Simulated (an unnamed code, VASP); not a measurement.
One calculation of C, two programs

INCAR

```
ALGO = Normal ; EDIFF = 1E-7
EDIFFG = -0.04 ; ENCUT = 1300
GGA = PE ; GGA_COMPAT = False
IBRION = 2 ; ISIF = 3
ISMEAR = 0 ; LASPH = True
LCHARG = False ; LREAL = False
LWAVE = False ; NELM = 120
NELMIN = 4 ; NSW = 90
PREC = Accurate ; SIGMA = 0.1
```

KPOINTS

```
k-points
0
Gamma
  6 6 2
```

Contents of POSCAR:

```
C
1.0
    2.6478986000      0.0000000000      0.0000000000
   -1.3239493000      2.2931474500      0.0000000000
    0.0000000000      0.0000000000      9.3406367700
C
10
Direct
    0.3333333300      0.6666666700      0.5790258200
    0.6666666700      0.3333333300      0.0790258200
    0.0000000000      0.0000000000      0.7500000000
    0.3333333300      0.6666666700      0.9209741800
    0.0000000000      0.0000000000      0.2500000000
    0.6666666700      0.3333333300      0.4209741800
    0.3333333300      0.6666666700      0.7500000000
    0.0000000000      0.0000000000      0.5000000000
    0.6666666700      0.3333333300      0.2500000000
    0.0000000000      0.0000000000      0.0000000000
```

Input for the unnamed code:

```yaml
crystal:
  lattice:
    - [2.6478986, 0.0, 0.0]
    - [-1.3239493, 2.29314745, 0.0]
    - [0.0, 0.0, 9.34063677]
  atoms:
    - { symbol: C, position: [0.33333333, 0.66666667, 0.57902582] }
    - { symbol: C, position: [0.66666667, 0.33333333, 0.07902582] }
    - { symbol: C, position: [0.0, 0.0, 0.75] }
    - { symbol: C, position: [0.33333333, 0.66666667, 0.92097418] }
    - { symbol: C, position: [0.0, 0.0, 0.25] }
    - { symbol: C, position: [0.66666667, 0.33333333, 0.42097418] }
    - { symbol: C, position: [0.33333333, 0.66666667, 0.75] }
    - { symbol: C, position: [0.0, 0.0, 0.5] }
    - { symbol: C, position: [0.66666667, 0.33333333, 0.25] }
    - { symbol: C, position: [0.0, 0.0, 0.0] }
basis:
  ecutwfc: 420
kpoints:
  mp_grid: { grid: [6, 6, 2] }
hamiltonian:
  xc: pbe
scf:
  occupations: { method: gaussian, width: 0.1 }
  lower_state_search: "off"
output:
  forces: true
  stress: true
  eigenvalues: true
relax:
  adjacent_minimum: "off"
  f_tol: 0.04
  max_steps: 70
  cell: { stress_tol: 0.4 }
```

Alike in both runs: task relaxation of cell and atoms; functional PBE; k mesh 6 × 6 × 2; occupations gaussian, width 0.1 eV; no spin polarisation.

|  | VASP | unnamed code |
| --- | --- | --- |
| version | VASP 6.6.1 | unnamed code |
| potentials or method | VASP PAW PBE potentials, release 64 (C_h) | scalar-relativistic, plane waves, PAW |
| plane-wave cutoff (eV) | 1300 | 420 |
| valence electrons in the cell | 40 | 40 |

The unnamed code gave:

- gap on the k mesh at the Fermi level, each at its own relaxed structure (eV): none
- relaxed volume (Å³/atom): 9.91
- relaxed length of the cell vector where the two differ most in proportion (Å): 18.066

Task: Estimate VASP's values.

Result: gap on the k mesh at the Fermi level, each at its own relaxed structure (eV): none; relaxed volume (Å³/atom): 7.93; relaxed length of the cell vector where the two differ most in proportion (Å): 14.380.

A gap of «none» marks a metal or a gap that the smearing closes. One of these differences is far larger than is usual between the two programs; its cause wasn't traced.

The k mesh is coarse, so the values compare programs but aren't converged. Noted on VASP's run: the volume moved by over 15 %.

Time and hardware:

|  | unnamed code | VASP |
| --- | --- | --- |
| wall time | 144 s | not given |
| run on | 1 thread | 1 core |
| processor | Intel Xeon at 2.5 GHz (Skylake/Cascade Lake) | Intel Xeon Platinum 8375C (Ice Lake) |
| launch command | `dft run input.yaml --threads 1 --pin off --max-ram 2560MiB --backend cpu --events-out ev --progress --plain --runs-dir out` | `mpirun -np 1 vasp_std > vasp.out` |

Each time is that of a single run on a shared host, so it is rough. The unnamed code's time covers its whole relaxation, of 33 steps. The unnamed code was a development build. These times show the scale of the cost.
